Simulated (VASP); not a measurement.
# Mg4S3 (P1) in VASP: further runs

The runs below take Mg4S3 through single point, with PBEsol.

Program: VASP 6.6.1. These are calculated values, not measurements. Logs are shortened: lines on timing, memory, paths and dates and some standing lists are left out, and cuts for length are marked.

**1. The cell of the first run**

The typed cell holds 7 atoms: a = 7.359 Å, b = 7.359 Å, c = 3.679 Å, α = 60.00°, β = 60.00°, γ = 60.00°.

**2. Single point, PBEsol**

The input, INCAR:

```
PREC = Accurate
ENCUT = 520
EDIFF = 1E-6
ISMEAR = 0
SIGMA = 0.1
LREAL = F
LASPH = T
NELM = 120
ALGO = Normal
ISIF = 2
LWAVE = F
LCHARG = F
GGA = PS
NBANDS = 22
GGA_COMPAT = F
```

The input, KPOINTS:

```
Automatic mesh
0
Gamma
  3 3 3
```

The input, POSCAR:

```
Mg4S3
1.0
    0.0000000000      5.2033000000      5.2033000000
    5.2033000000      0.0000000000      5.2033000000
    2.6016500000      2.6016500000      0.0000000000
Mg S
4 3
Direct
    0.0000000000      0.0000000000      0.0000000000
    0.0000000000      0.5000000000      0.0000000000
    0.5000000000      0.0000000000      0.0000000000
    0.5000000000      0.5000000000      0.0000000000
    0.1669154191      0.6357721062      0.2759821652
    0.7500000000      0.2500000000      0.5000000000
    0.7500000000      0.7500000000      0.5000000000
```

Potentials or basis: VASP PAW PBE potentials, release 64 (Mg, S).

On the command line:

```console
cat potpaw_PBE.64/Mg/POTCAR potpaw_PBE.64/S/POTCAR > POTCAR
mpirun -np 1 vasp_std > vasp.out
```

OUTCAR:

```text
PREC = Accurate
   ENCUT = 520
   EDIFF = 1E-6
   ISMEAR = 0
   LREAL = F
   LASPH = T
   NELM = 120
   ISIF = 2
   GGA = PS

 ion  position               nearest neighbor table
   1  0.000  0.000  0.000-   5 2.23   6 2.60   7 2.60   6 2.60
   2  0.000  0.500  0.000-   5 2.21   7 2.60   6 2.60   7 2.60   5 2.65
   3  0.500  0.000  0.000-   7 2.60   6 2.60   7 2.60
   4  0.500  0.500  0.000-   5 2.03   6 2.60   6 2.60   7 2.60
   5  0.167  0.636  0.276-   4 2.03   2 2.21   1 2.23   7 2.53   2 2.65
   6  0.750  0.250  0.500-   1 2.60   3 2.60   4 2.60   1 2.60   2 2.60   4 2.60
   7  0.750  0.750  0.500-   5 2.53   3 2.60   4 2.60   2 2.60   1 2.60   2 2.60   3 2.60

  LATTYP: Found a base centered orthorhombic cell.
 ALAT       =     7.3585774291
 B/A-ratio  =     1.4142135624
 C/A-ratio  =     0.5000000000

  Lattice vectors:

 A1 = (  -2.6016500000,   2.6016500000,  -5.2033000000)
 A2 = (  -2.6016500000,   2.6016500000,   5.2033000000)
 A3 = (   2.6016500000,   2.6016500000,   0.0000000000)

Analysis of symmetry for initial positions (statically):
=====================================================================
 Subroutine PRICEL returns:
 Original cell was already a primitive cell.

 Routine SETGRP: Setting up the symmetry group for a
 base centered orthorhombic supercell.

 Subroutine GETGRP returns: Found  1 space group operations
 (whereof  1 operations were pure point group operations)
 out of a pool of  8 trial point group operations.

The static configuration has the point symmetry C_1 .

Analysis of symmetry for dynamics (positions and initial velocities):
=====================================================================
 Subroutine PRICEL returns:
 Original cell was already a primitive cell.

 Routine SETGRP: Setting up the symmetry group for a
 base centered orthorhombic supercell.

 Subroutine GETGRP returns: Found  1 space group operations
 (whereof  1 operations were pure point group operations)
 out of a pool of  8 trial point group operations.

The dynamic configuration has the point symmetry C_1 .

 Subroutine INISYM returns: Found  1 space group operations
 (whereof  1 operations are pure point group operations),
 and found     1 'primitive' translations

----------------------------------------------------------------------------------------

                                     Primitive cell

  volume of cell :     140.8759

  direct lattice vectors                    reciprocal lattice vectors
     0.000000000  5.203300000  5.203300000    -0.096092864  0.096092864  0.096092864
     5.203300000  0.000000000  5.203300000     0.096092864 -0.096092864  0.096092864
     2.601650000  2.601650000  0.000000000     0.192185728  0.192185728 -0.192185728

  length of vectors
     7.358577429  7.358577429  3.679288715     0.166437723  0.166437723  0.332875446

  position of ions in fractional coordinates (direct lattice)
     0.000000000  0.000000000  0.000000000
     0.000000000  0.500000000  0.000000000
     0.500000000  0.000000000  0.000000000
     0.500000000  0.500000000  0.000000000
     0.166915419  0.635772106  0.275982165
     0.750000000  0.250000000  0.500000000
     0.750000000  0.750000000  0.500000000

  ion indices of the primitive-cell ions
   primitive index   ion index
                 1           1
                 2           2
                 3           3
                 4           4
                 5           5
                 6           6
                 7           7

----------------------------------------------------------------------------------------

 KPOINTS: Automatic mesh

Automatic generation of k-mesh.
 Grid dimensions read from file:
 generate k-points for:    3    3    3

 Generating k-lattice:

  Cartesian coordinates                     Fractional coordinates (reciprocal lattice)
    -0.032030955  0.032030955  0.032030955     0.333333333  0.000000000  0.000000000
     0.032030955 -0.032030955  0.032030955     0.000000000  0.333333333  0.000000000
     0.064061909  0.064061909 -0.064061909     0.000000000  0.000000000  0.333333333

  Length of vectors
     0.055479241  0.055479241  0.110958482

  Shift w.r.t. Gamma in fractional coordinates (k-lattice)
     0.000000000  0.000000000  0.000000000

 Subroutine IBZKPT returns following result:
 ===========================================

 Found     14 irreducible k-points:

 Following reciprocal coordinates:
            Coordinates               Weight
  0.000000  0.000000  0.000000      1.000000
  0.333333  0.000000  0.000000      2.000000
  0.000000 -0.333333  0.000000      2.000000
  0.333333  0.333333  0.000000      2.000000
 -0.333333  0.333333  0.000000      2.000000
  0.000000  0.000000  0.333333      2.000000
 -0.333333 -0.333333  0.333333      2.000000
  0.333333  0.000000  0.333333      2.000000
  0.333333 -0.333333  0.333333      2.000000
  0.000000 -0.333333 -0.333333      2.000000
  0.333333 -0.333333 -0.333333      2.000000
 -0.333333  0.000000  0.333333      2.000000
  0.000000 -0.333333  0.333333      2.000000
  0.333333  0.333333  0.333333      2.000000
   k-points           NKPTS =     14   k-points in BZ     NKDIM =     14   number of bands    NBANDS=     22
   number of dos      NEDOS =    301   number of ions     NIONS =      7
   total plane-waves  NPLWV =  87808
   dimension x,y,z NGX =    56 NGY =   56 NGZ =   28
   dimension x,y,z NGXF=   112 NGYF=  112 NGZF=   56
   ions per type =               4   3
   NGX,Y,Z   is equivalent  to a cutoff of  12.65, 12.65, 12.65 a.u.
   NGXF,Y,Z  is equivalent  to a cutoff of  25.30, 25.30, 25.30 a.u.
 SYSTEM =  unknown system
   PREC   = accura    normal or accurate (medium, high low for compatibility)
   ISTART =      0    job   : 0-new  1-cont  2-samecut
   ICHARG =      2    charge: 1-file 2-atom 10-const
   ISPIN  =      1    spin polarized calculation?
   LNONCOLLINEAR =      F non collinear calculations
   LSORBIT =      F    spin-orbit coupling
   LASPH  =      T    aspherical Exc in radial PAW
   ENCUT  =  520.0 eV  38.22 Ry    6.18 a.u.  13.68 13.68  6.84*2*pi/ulx,y,z
   NELM   =    120;   NELMIN=  2; NELMDL= -5     # of ELM steps
   EDIFF  = 0.1E-05   stopping-criterion for ELM
   LREAL  =      F    real-space projection
   EDIFFG = 0.1E-04   stopping-criterion for IOM
   NSW    =      0    number of steps for IOM
   IBRION =     -1    ionic relax: 0-MD 1-quasi-New 2-CG
   NFREE  =      0    steps in history (QN), initial steepest desc. (CG)
   ISIF   =      2    stress and relaxation
   ISYM   =      2    0-nonsym 1-usesym 2-fastsym
   POTIM  = 0.5000    time-step for ionic-motion
   TEBEG  =    0.0;   TEEND  =   0.0 temperature during run
   PSTRESS=    0.0 pullay stress
   NELECT =      26.0000    total number of electrons
   NUPDOWN=      -1.0000    fix difference up-down
   EMIN   =  10.00;   EMAX   =-10.00  energy-range for DOS
   EFERMI =   0.00;   METHOD = LEGACY
   ISMEAR =     0;   SIGMA  =   0.10  broadening in eV -4-tet -1-fermi 0-gaus
   EFERMI_NEDOS =   21; number of points for ismear=-14 and -15
   IALGO  =     38    algorithm
   IMIX   =      4    mixing-type and parameters
     AMIX     =   0.40;   BMIX     =  1.00
     AMIX_MAG =   1.60;   BMIX_MAG =  1.00
  volume/ion in A,a.u.               =      20.13       135.81
  Fermi-wavevector in a.u.,A,eV,Ry     =   0.932081  1.761378 11.820406  0.868775
  Thomas-Fermi vector in A             =   2.058642
   LORBIT       =      0    0 simple, 1 ext, 2 COOP (PROOUT), +10 PAW based schemes
   GGA     = PS    functional components
   LHFCALC =     F    Hartree Fock is set to
   AEXX    =    0.0000 exact exchange contribution
   IVDW    =     0    specifies the selected vdW correction
   LEPSILON=     F    determine dielectric tensor
   LRPA    =     F    only Hartree local field effects (RPA)
 non-spin polarized calculation
 Gauss-broadening in eV      SIGMA  =   0.10
  energy-cutoff  :      520.00
  volume of cell :      140.88
 maximum number of plane-waves:      3811
   NGX = 27   NGY = 27   NGZ = 13

 number of electron      26.0000000 magnetization

 Free energy of the ion-electron system (eV)
  ---------------------------------------------------
  ext. energy  EPLUGINS =         0.00000000
  ---------------------------------------------------
  free energy    TOTEN  =       -24.56815999 eV

  energy without entropy =      -24.56815999  energy(sigma->0) =      -24.56815999

 E-fermi :   5.0805     XC(G=0):  -9.1198

 val. band max:        4.5934488394   @ k =  -0.3333  -0.3333   0.3333
 cond. band min:       5.5650507532   @ k =   0.0000  -0.3333   0.3333
 fundamental gap:      0.9716019138
 Fermi energy:         5.0804755787

 k-point     1 :       0.0000    0.0000    0.0000
  band No.  band energies     occupation
      1     -10.5888      2.00000
      2      -9.4135      2.00000
      3      -8.4121      2.00000
      4      -2.5300      2.00000
      5      -2.0980      2.00000
      6      -0.7438      2.00000
[... 14 lines left out ...]
     21       9.6496      0.00000
     22       9.8717      0.00000

 k-point     2 :       0.3333    0.0000    0.0000
  band No.  band energies     occupation
      1     -10.4838      2.00000
      2      -9.5351      2.00000
      3      -8.4830      2.00000
      4      -2.2562      2.00000
      5      -1.8655      2.00000
      6      -0.7280      2.00000
[... 14 lines left out ...]
     21       9.7351      0.00000
     22      10.1179      0.00000

 k-point     3 :       0.0000   -0.3333    0.0000
  band No.  band energies     occupation
      1     -10.4980      2.00000
      2      -9.5266      2.00000
      3      -8.4651      2.00000
      4      -2.3651      2.00000
      5      -1.6186      2.00000
      6      -0.7789      2.00000
[... 14 lines left out ...]
     21       9.8324      0.00000
     22       9.9398      0.00000

 k-point     4 :       0.3333    0.3333    0.0000
  band No.  band energies     occupation
      1     -10.4455      2.00000
      2      -9.5166      2.00000
      3      -8.6000      2.00000
      4      -2.1083      2.00000
      5      -1.5663      2.00000
      6      -1.0021      2.00000
[... 14 lines left out ...]
     21       9.6366      0.00000
     22      10.0167      0.00000

 k-point     5 :      -0.3333    0.3333    0.0000
  band No.  band energies     occupation
      1     -10.4076      2.00000
      2      -9.5937      2.00000
      3      -8.5685      2.00000
      4      -1.9008      2.00000
      5      -1.6419      2.00000
      6      -1.0127      2.00000
[... 14 lines left out ...]
     21       9.7748      0.00000
     22      10.1142      0.00000

 k-point     6 :       0.0000    0.0000    0.3333
  band No.  band energies     occupation
      1     -10.0862      2.00000
      2      -9.1881      2.00000
      3      -8.3030      2.00000
      4      -1.8785      2.00000
      5      -1.6365      2.00000
      6      -1.4128      2.00000
[... 14 lines left out ...]
     21       9.1795      0.00000
     22       9.9335      0.00000

 k-point     7 :      -0.3333   -0.3333    0.3333
  band No.  band energies     occupation
      1     -10.0838      2.00000
      2      -9.1943      2.00000
      3      -8.2999      2.00000
      4      -1.9155      2.00000
      5      -1.5798      2.00000
      6      -1.3159      2.00000
[... 74 lines left out ...]
      6      -1.2964      2.00000
[... 14 lines left out ...]
     21       9.5145      0.00000
     22       9.7570      0.00000

 k-point    11 :       0.3333   -0.3333   -0.3333
  band No.  band energies     occupation
      1     -10.0962      2.00000
      2      -9.2105      2.00000
      3      -8.2642      2.00000
      4      -1.6782      2.00000
      5      -1.4567      2.00000
      6      -1.2219      2.00000
[... 14 lines left out ...]
     21       9.5005      0.00000
     22       9.7414      0.00000

 k-point    12 :      -0.3333    0.0000    0.3333
  band No.  band energies     occupation
      1     -10.0692      2.00000
      2      -9.2177      2.00000
      3      -8.2965      2.00000
      4      -1.8730      2.00000
      5      -1.6878      2.00000
      6      -1.2495      2.00000
[... 14 lines left out ...]
     21       9.5533      0.00000
     22       9.8164      0.00000

 k-point    13 :       0.0000   -0.3333    0.3333
  band No.  band energies     occupation
      1     -10.0702      2.00000
      2      -9.2174      2.00000
      3      -8.2938      2.00000
      4      -1.9699      2.00000
      5      -1.5811      2.00000
      6      -1.2932      2.00000
[... 14 lines left out ...]
     21       9.6577      0.00000
     22       9.8565      0.00000

 k-point    14 :       0.3333    0.3333    0.3333
  band No.  band energies     occupation
      1     -10.1739      2.00000
      2      -9.1617      2.00000
      3      -8.1609      2.00000
      4      -2.0000      2.00000
      5      -1.5678      2.00000
      6      -1.2915      2.00000
[... 14 lines left out ...]
     21       9.1823      0.00000
     22      10.0116      0.00000

------------------------ aborting loop because EDIFF is reached ----------------------------------------

  FORCE on cell =-STRESS in cart. coord.  units (eV):
  Direction    XX          YY          ZZ          XY          YZ          ZX
  --------------------------------------------------------------------------------------
  -------------------------------------------------------------------------------------
  Total        7.4745705      8.4465776      7.8777885     -6.1542489      3.3849001     -6.6108932
  in kB       85.0080840     96.0626941     89.5938708    -69.9921027     38.4963753    -75.1855061
  external PRESSURE =      90.2215496 kB  Pullay stress =       0.0000000 kB

 VOLUME and BASIS-vectors are now :
 -----------------------------------------------------------------------------
  energy-cutoff  :      520.00
  volume of cell :      140.88
      direct lattice vectors                 reciprocal lattice vectors
     0.000000000  5.203300000  5.203300000    -0.096092864  0.096092864  0.096092864
     5.203300000  0.000000000  5.203300000     0.096092864 -0.096092864  0.096092864
     2.601650000  2.601650000  0.000000000     0.192185728  0.192185728 -0.192185728

 POSITION                                       TOTAL-FORCE (eV/Angst)
 -----------------------------------------------------------------------------------
      0.00000      0.00000      0.00000         0.839418     -1.170752      1.439484
      2.60165      0.00000      2.60165         0.832876      1.282085     -1.416313
      0.00000      2.60165      2.60165         0.342930     -0.278467     -0.443036
      2.60165      2.60165      5.20330        -3.677497      2.652923      2.864164
      4.02612      1.58652      4.17662         0.070487     -0.020378      0.009545
      2.60165      5.20330      5.20330         0.200434     -0.156300     -0.061756
      5.20330      5.20330      7.80495         1.391352     -2.309112     -2.392088
 -----------------------------------------------------------------------------------
    total drift:                                0.000108     -0.000102     -0.000098

  FREE ENERGIE OF THE ION-ELECTRON SYSTEM (eV)
  ---------------------------------------------------
  free  energy   TOTEN  =       -24.5681599940 eV

  energy  without entropy=      -24.5681599940  energy(sigma->0) =      -24.56815999
```

Wall time 86 s (1 thread of Intel Xeon (Emerald Rapids), shared host); peak memory 0.28 GiB.

What came out:

| Item | Value |
| --- | --- |
| Free energy | -24.5682 eV |
| Pressure | 9.0 GPa |
| Largest force | 5.363 eV/Å |
| Band gap on the k mesh | 0.97 eV |

Forces on the atoms (eV/Å):
```
Mg   0.839 -1.171  1.439
Mg   0.833  1.282 -1.416
Mg   0.343 -0.278 -0.443
Mg  -3.677  2.653  2.864
S    0.070 -0.020  0.010
S    0.200 -0.156 -0.062
S    1.391 -2.309 -2.392
```

Stress tensor (GPa, compression positive):
```
 8.50 -7.00 -7.52
-7.00  9.61  3.85
-7.52  3.85  8.96
```

Levels at points of the mesh, in eV from the valence-band top:
```tsv
k point	band 9	band 10	band 11	band 12	band 13	band 14	band 15	band 16	band 17	band 18
(0.00, 0.00, 0.00)	-3.15	-2.62	-2.32	-2.28	-1.29	1.29	1.71	2.26	2.69	3.57
```

Caveat: the k points lie up to 0.57 Å⁻¹ apart; the PAW data sets were made with another functional, which shifts forces and pressure a little.

**3. Single point, PBEsol**

The input, INCAR:

```
SYSTEM = Mg4S3
ALGO = Normal
EDIFF = 1E-6
ENCUT = 520
GGA = PS
GGA_COMPAT = .False.
ISIF = 2
ISMEAR = 0
LASPH = .True.
LCHARG = .False.
LREAL = .False.
LWAVE = .False.
NBANDS = 22
NELM = 120
PREC = Accurate
SIGMA = 0.1
```

The input, KPOINTS:

```
k-points
0
Gamma
  3 3 3
  0 0 0
```

POSCAR: that of step 2 with these lines changed.

```diff
@@ -12,3 +12,3 @@
     0.5000000000      0.5000000000      0.0000000000
-    0.1669154191      0.6357721062      0.2759821652
+    0.2234442565      0.7115814003      0.4239127092
     0.7500000000      0.2500000000      0.5000000000
```

Potentials or basis: VASP PAW PBE potentials, release 64 (Mg, S).

On the command line:

```console
cat potpaw_PBE.64/Mg/POTCAR potpaw_PBE.64/S/POTCAR > POTCAR
mpirun -np 1 vasp_std > vasp.out
```

It took 56 s on 1 thread of Intel Xeon 8481C, shared host; peak memory 0.28 GiB.

Results (log left out):

```yaml
Free_energy: -26.9955 eV
Pressure: 0.6 GPa
Largest_force: 2.194 eV/Å
Band_gap_on_the_k_mesh: 1.10 eV
```

Forces on the atoms (eV/Å):
```
Mg   0.025 -0.952  0.473
Mg  -0.163  0.440 -1.046
Mg   0.386 -0.365 -0.222
Mg  -1.533  0.106  0.061
S    1.330  1.232  1.236
S    0.039 -0.044 -0.009
S   -0.084 -0.417 -0.492
```

Stress tensor (GPa, compression positive):
```
 0.66  0.04 -0.79
 0.04  0.51  0.03
-0.79  0.03  0.65
```

Levels at points of the mesh, in eV from the valence-band top:
| k point | band 11 | band 12 | band 13 | band 14 | band 15 | band 16 |
| --- | --- | --- | --- | --- | --- | --- |
| (0.00, 0.00, 0.00) | -2.40 | -2.26 | -2.08 | 1.32 | 2.05 | 2.59 |

Caveat: the k points lie up to 0.57 Å⁻¹ apart; the PAW data sets were made with another functional, which shifts forces and pressure a little.

**4. Single point, PBEsol**

The input, INCAR:

```
SYSTEM = Mg4S3
ALGO = Normal
EDIFF = 1E-6
ENCUT = 520
GGA = PS
GGA_COMPAT = .FALSE.
ISIF = 2
ISMEAR = 0
LASPH = .TRUE.
LCHARG = .FALSE.
LREAL = .FALSE.
LWAVE = .FALSE.
NBANDS = 22
NELM = 120
PREC = Accurate
SIGMA = 0.1
```

The input, KPOINTS:

```
k-points
0
G
  3 3 3
  0 0 0
```

POSCAR: that of step 3 with these lines changed.

```diff
@@ -12,3 +12,3 @@
     0.5000000000      0.5000000000      0.0000000000
-    0.2234442565      0.7115814003      0.4239127092
+    0.1923830069      0.6753889839      0.3517819461
     0.7500000000      0.2500000000      0.5000000000
```

On the command line:

```console
cat potpaw_PBE.64/Mg/POTCAR potpaw_PBE.64/S/POTCAR > POTCAR
mpirun -np 1 vasp_std > vasp.out
```

Wall time 93 s (1 thread of AMD EPYC (Zen 3), shared host); peak memory 0.25 GiB.

The run converged. Its results:

```yaml
Free_energy: -25.3568 eV
Pressure: 6.5 GPa
Largest_force: 4.102 eV/Å
Band_gap_on_the_k_mesh: 1.01 eV
```

Forces on the atoms (eV/Å):
```
Mg   0.752 -2.050  1.205
Mg   0.617  1.100 -2.204
Mg   0.405 -0.324 -0.274
Mg  -3.620  1.358  1.370
S    1.615  1.292  1.321
S    0.098 -0.137 -0.070
S    0.133 -1.238 -1.348
```

Stress tensor (GPa, compression positive):
```
 6.06 -3.87 -4.43
-3.87  6.75  0.11
-4.43  0.11  6.69
```

Levels at points of the mesh, in eV from the valence-band top:
| k point | band 9 | band 10 | band 11 | band 12 | band 13 | band 14 | band 15 | band 16 | band 17 | band 18 |
| --- | --- | --- | --- | --- | --- | --- | --- | --- | --- | --- |
| (0.00, 0.00, 0.00) | -3.09 | -2.53 | -2.51 | -2.26 | -1.60 | 1.48 | 1.74 | 2.44 | 3.12 | 3.57 |

Caveat: the k points lie up to 0.57 Å⁻¹ apart; the PAW data sets were made with another functional, which shifts forces and pressure a little.

**5. Overview**

```csv
cell,gap on the mesh (eV),pressure (GPa),largest force (eV/Å)
"as given, atomic positions A",0.97,9.0,5.36
"as given, atomic positions B",1.10,0.6,2.19
"as given, atomic positions C",1.01,6.5,4.10
```

Alike in all rows: task single point; level PBEsol; potentials or basis VASP PAW PBE potentials, release 64 (Mg, S); no spin polarisation; k mesh 3 × 3 × 3; cutoff (eV) 520; smearing gaussian 0.1 eV.

Caveats: all runs use coarse meshes; the PAW data sets were made with another functional, which shifts forces and pressure a little.

Total energies depend on the potentials used, so only differences within one code and one set of settings carry meaning.
